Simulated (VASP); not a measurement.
# SnTe (Fm-3m) in VASP: electric field gradients with PBEsol

Aim: the electric field gradients of SnTe with PBEsol.

Everything below comes from runs of VASP 6.6.1. Logs are shortened: lines on timing, memory, paths and dates and some standing lists are left out, and cuts for length are marked.

## Step 1: The cell of the first run

Symmetry: Fm-3m, No. 225, cubic system. The conventional cell has a = 6.302 Å, b = 6.302 Å, c = 6.302 Å, α = 90.00°, β = 90.00°, γ = 90.00°. Sn (site symmetry m-3m) has 6 Te at 3.15 Å within 4.1 Å. Te (site symmetry m-3m) has 6 Sn at 3.15 Å within 4.1 Å.

## Step 2: Electric field gradients, PBEsol

INCAR reads:

```
SYSTEM = SnTe
ALGO = Normal ; EDIFF = 1E-8
ENCUT = 400 ; GGA = PS
GGA_COMPAT = .False. ; ISIF = 2
ISMEAR = -1 ; LASPH = .True.
LCHARG = .False. ; LEFG = .True.
LREAL = .False. ; LWAVE = .False.
NBANDS = 17 ; NELM = 120
PREC = Accurate ; SIGMA = 0.02
```

KPOINTS reads:

```
k-points
0
Gamma
  9 9 9
  0 0 0
```

POSCAR reads:

```
SnTe
1.0
    0.0000000000      3.1508500000      3.1508500000
    3.1508500000      0.0000000000      3.1508500000
    3.1508500000      3.1508500000      0.0000000000
Sn Te
1 1
Direct
    0.0000000000      0.0000000000      0.0000000000
    0.5000000000      0.5000000000      0.5000000000
```

Potentials or basis: VASP PAW PBE potentials, release 64 (Sn_d, Te).

The run is started by

```bash
$ cat potpaw_PBE.64/Sn_d/POTCAR potpaw_PBE.64/Te/POTCAR > POTCAR
$ mpirun -np 1 vasp_std > vasp.out
```

OUTCAR:

```text
SYSTEM = SnTe
   EDIFF = 1E-8
   ENCUT = 400
   GGA = PS
   ISIF = 2
   ISMEAR = -1
   LASPH = .True.
   LREAL = .False.
   NELM = 120
   PREC = Accurate

 ion  position               nearest neighbor table
   1  0.000  0.000  0.000-   2 3.15   2 3.15   2 3.15   2 3.15   2 3.15   2 3.15
   2  0.500  0.500  0.500-   1 3.15   1 3.15   1 3.15   1 3.15   1 3.15   1 3.15

  LATTYP: Found a face centered cubic cell.
 ALAT       =     6.3017000000

  Lattice vectors:

 A1 = (   0.0000000000,   3.1508500000,   3.1508500000)
 A2 = (   3.1508500000,   0.0000000000,   3.1508500000)
 A3 = (   3.1508500000,   3.1508500000,   0.0000000000)

Analysis of symmetry for initial positions (statically):
=====================================================================
 Subroutine PRICEL returns:
 Original cell was already a primitive cell.

 Routine SETGRP: Setting up the symmetry group for a
 face centered cubic supercell.

 Subroutine GETGRP returns: Found 48 space group operations
 (whereof 48 operations were pure point group operations)
 out of a pool of 48 trial point group operations.

The static configuration has the point symmetry O_h .

Analysis of symmetry for dynamics (positions and initial velocities):
=====================================================================
 Subroutine PRICEL returns:
 Original cell was already a primitive cell.

 Routine SETGRP: Setting up the symmetry group for a
 face centered cubic supercell.

 Subroutine GETGRP returns: Found 48 space group operations
 (whereof 48 operations were pure point group operations)
 out of a pool of 48 trial point group operations.

The dynamic configuration has the point symmetry O_h .

 Subroutine INISYM returns: Found 48 space group operations
 (whereof 48 operations are pure point group operations),
 and found     1 'primitive' translations

----------------------------------------------------------------------------------------

                                     Primitive cell

  volume of cell :      62.5624

  direct lattice vectors                    reciprocal lattice vectors
     0.000000000  3.150850000  3.150850000    -0.158687338  0.158687338  0.158687338
     3.150850000  0.000000000  3.150850000     0.158687338 -0.158687338  0.158687338
     3.150850000  3.150850000  0.000000000     0.158687338  0.158687338 -0.158687338

  length of vectors
     4.455974803  4.455974803  4.455974803     0.274854533  0.274854533  0.274854533

  position of ions in fractional coordinates (direct lattice)
     0.000000000  0.000000000  0.000000000
     0.500000000  0.500000000  0.500000000

  ion indices of the primitive-cell ions
   primitive index   ion index
                 1           1
                 2           2

----------------------------------------------------------------------------------------

 KPOINTS: k-points

Automatic generation of k-mesh.
 Grid dimensions read from file:
 generate k-points for:    9    9    9

 Generating k-lattice:

  Cartesian coordinates                     Fractional coordinates (reciprocal lattice)
    -0.017631926  0.017631926  0.017631926     0.111111111  0.000000000  0.000000000
     0.017631926 -0.017631926  0.017631926     0.000000000  0.111111111  0.000000000
     0.017631926  0.017631926 -0.017631926     0.000000000  0.000000000  0.111111111

  Length of vectors
     0.030539393  0.030539393  0.030539393

  Shift w.r.t. Gamma in fractional coordinates (k-lattice)
     0.000000000  0.000000000  0.000000000

 Subroutine IBZKPT returns following result:
 ===========================================

 Found     35 irreducible k-points:

 Following reciprocal coordinates:
            Coordinates               Weight
  0.000000  0.000000  0.000000      1.000000
  0.111111  0.000000  0.000000      8.000000
  0.222222  0.000000  0.000000      8.000000
  0.333333  0.000000  0.000000      8.000000
  0.444444  0.000000  0.000000      8.000000
  0.111111  0.111111  0.000000      6.000000
[... 16 lines left out ...]
 -0.333333  0.333333  0.000000     12.000000
  0.444444  0.444444  0.000000      6.000000
 [... further k-points ...]
   k-points           NKPTS =     35   k-points in BZ     NKDIM =     35   number of bands    NBANDS=     17
   number of dos      NEDOS =    301   number of ions     NIONS =      2
   total plane-waves  NPLWV =  27000
   dimension x,y,z NGX =    30 NGY =   30 NGZ =   30
   dimension x,y,z NGXF=    60 NGYF=   60 NGZF=   60
   ions per type =               1   1
   NGX,Y,Z   is equivalent  to a cutoff of  11.19, 11.19, 11.19 a.u.
   NGXF,Y,Z  is equivalent  to a cutoff of  22.39, 22.39, 22.39 a.u.
 SYSTEM =  SnTe
   PREC   = accura    normal or accurate (medium, high low for compatibility)
   ISTART =      0    job   : 0-new  1-cont  2-samecut
   ICHARG =      2    charge: 1-file 2-atom 10-const
   ISPIN  =      1    spin polarized calculation?
   LNONCOLLINEAR =      F non collinear calculations
   LSORBIT =      F    spin-orbit coupling
   LASPH  =      T    aspherical Exc in radial PAW
   ENCUT  =  400.0 eV  29.40 Ry    5.42 a.u.   7.27  7.27  7.27*2*pi/ulx,y,z
   NELM   =    120;   NELMIN=  2; NELMDL= -5     # of ELM steps
   EDIFF  = 0.1E-07   stopping-criterion for ELM
   LREAL  =      F    real-space projection
   EDIFFG = 0.1E-06   stopping-criterion for IOM
   NSW    =      0    number of steps for IOM
   IBRION =     -1    ionic relax: 0-MD 1-quasi-New 2-CG
   NFREE  =      0    steps in history (QN), initial steepest desc. (CG)
   ISIF   =      2    stress and relaxation
   ISYM   =      2    0-nonsym 1-usesym 2-fastsym
   POTIM  = 0.5000    time-step for ionic-motion
   TEBEG  =    0.0;   TEEND  =   0.0 temperature during run
   PSTRESS=    0.0 pullay stress
   NELECT =      20.0000    total number of electrons
   NUPDOWN=      -1.0000    fix difference up-down
   EMIN   =  10.00;   EMAX   =-10.00  energy-range for DOS
   EFERMI =   0.00;   METHOD = LEGACY
   ISMEAR =    -1;   SIGMA  =   0.02  broadening in eV -4-tet -1-fermi 0-gaus
   EFERMI_NEDOS =   21; number of points for ismear=-14 and -15
   IALGO  =     38    algorithm
   IMIX   =      4    mixing-type and parameters
     AMIX     =   0.40;   BMIX     =  1.00
     AMIX_MAG =   1.60;   BMIX_MAG =  1.00
  volume/ion in A,a.u.               =      31.28       211.10
  Fermi-wavevector in a.u.,A,eV,Ry     =   1.119387  2.115336 17.048485  1.253028
  Thomas-Fermi vector in A             =   2.256026
   LORBIT       =      0    0 simple, 1 ext, 2 COOP (PROOUT), +10 PAW based schemes
   GGA     = PS    functional components
   LHFCALC =     F    Hartree Fock is set to
   AEXX    =    0.0000 exact exchange contribution
   IVDW    =     0    specifies the selected vdW correction
   LEPSILON=     F    determine dielectric tensor
   LRPA    =     F    only Hartree local field effects (RPA)
 non-spin polarized calculation
  energy-cutoff  :      400.00
  volume of cell :       62.56
 maximum number of plane-waves:      1153
 NGX is ok and might be reduce to    30

 number of electron      19.9999997 magnetization

 Free energy of the ion-electron system (eV)
  ---------------------------------------------------
  ext. energy  EPLUGINS =         0.00000000
  ---------------------------------------------------
  free energy    TOTEN  =        -8.34047468 eV

  energy without entropy =       -8.34047465  energy(sigma->0) =       -8.34047467

 E-fermi :   6.8417     XC(G=0):  -9.6534

 val. band max:        6.5821094852   @ k =   0.4444   0.0000   0.0000
 cond. band min:       7.1029176351   @ k =   0.4444   0.0000   0.0000
 fundamental gap:      0.5208081499
 Fermi energy:         6.8417287055

 k-point     1 :       0.0000    0.0000    0.0000
  band No.  band energies     occupation
      1     -14.9775      2.00000
      2     -14.9775      2.00000
      3     -14.9706      2.00000
      4     -14.9706      2.00000
      5     -14.9706      2.00000
      6      -6.0164      2.00000
[... 9 lines left out ...]
     16      11.5197      0.00000
     17      13.4911      0.00000

 k-point     2 :       0.1111    0.0000    0.0000
  band No.  band energies     occupation
      1     -14.9780      2.00000
      2     -14.9780      2.00000
      3     -14.9704      2.00000
      4     -14.9699      2.00000
      5     -14.9699      2.00000
      6      -5.9119      2.00000
[... 9 lines left out ...]
     16      11.7777      0.00000
     17      14.3919      0.00000
[... 421 lines left out ...]
 k-point    24 :       0.4444    0.4444    0.0000
  band No.  band energies     occupation
      1     -14.9949      2.00000
      2     -14.9744      2.00000
      3     -14.9728      2.00000
      4     -14.9599      2.00000
      5     -14.9599      2.00000
      6      -4.4944      2.00000
[... 9 lines left out ...]
     16      16.8646      0.00000
     17      17.8876      0.00000

 [... further k-points ...]
[... 5 lines left out ...]
  --------------------------------------------------------------------------------------
  -------------------------------------------------------------------------------------
  Total       -0.1199699     -0.1199699     -0.1199699      0.0000000      0.0000000     -0.0000000
  in kB       -3.0723417     -3.0723417     -3.0723417      0.0000000      0.0000000     -0.0000000
  external PRESSURE =      -3.0723417 kB  Pullay stress =       0.0000000 kB

 VOLUME and BASIS-vectors are now :
 -----------------------------------------------------------------------------
  energy-cutoff  :      400.00
  volume of cell :       62.56
      direct lattice vectors                 reciprocal lattice vectors
     0.000000000  3.150850000  3.150850000    -0.158687338  0.158687338  0.158687338
     3.150850000  0.000000000  3.150850000     0.158687338 -0.158687338  0.158687338
     3.150850000  3.150850000  0.000000000     0.158687338  0.158687338 -0.158687338

 POSITION                                       TOTAL-FORCE (eV/Angst)
 -----------------------------------------------------------------------------------
      0.00000      0.00000      0.00000         0.000000     -0.000000      0.000000
      3.15085      3.15085      3.15085        -0.000000      0.000000     -0.000000
 -----------------------------------------------------------------------------------
    total drift:                               -0.000000      0.000000      0.000000

  FREE ENERGIE OF THE ION-ELECTRON SYSTEM (eV)
  ---------------------------------------------------
  free  energy   TOTEN  =        -8.3404746817 eV

  energy  without entropy=       -8.3404746530  energy(sigma->0) =       -8.34047467

 Electric field gradients (V/A^2)
---------------------------------------------------------------------
 ion       V_xx      V_yy      V_zz      V_xy      V_xz      V_yz
---------------------------------------------------------------------
   1       0.000    -0.000    -0.000     0.003     0.003     0.003
   2       0.000     0.000     0.000     0.000     0.000     0.000
---------------------------------------------------------------------

 Electric field gradients after diagonalization (V/A^2)
 (convention: |V_zz| > |V_xx| > |V_yy|)
----------------------------------------------------------------------
 ion       V_xx      V_yy      V_zz     asymmetry (V_yy - V_xx)/ V_zz
----------------------------------------------------------------------
   1      -0.003    -0.003     0.006       0.000
   2      -0.000    -0.000     0.000       0.000
----------------------------------------------------------------------

           NMR quadrupolar parameters

 Cq : quadrupolar parameter    Cq=e*Q*V_zz/h
 eta: asymmetry parameters     (V_yy - V_xx)/ V_zz
 Q  : nuclear electric quadrupole moment in mb (millibarn)
----------------------------------------------------------------------
 ion       Cq(MHz)       eta       Q (mb)
----------------------------------------------------------------------
   1       0.000       0.000       1.000
   2       0.000       0.000       1.000
----------------------------------------------------------------------
```

Wall time 30 s (1 thread of Intel Xeon 8481C, shared host); peak memory 0.18 GiB.

Results:

```yaml
Free_energy: -8.3405 eV
Pressure: -0.3 GPa
Largest_electric_field_gradient_by_atom: under 0.05 V/Å² on every atom
```

Caveat: this odd mesh misses L, so gap, dielectric constants and Born charges aren't listed; the PAW data sets were made with another functional, which shifts forces and pressure a little; spin-orbit coupling is left out, which moves the levels of the heavy elements.
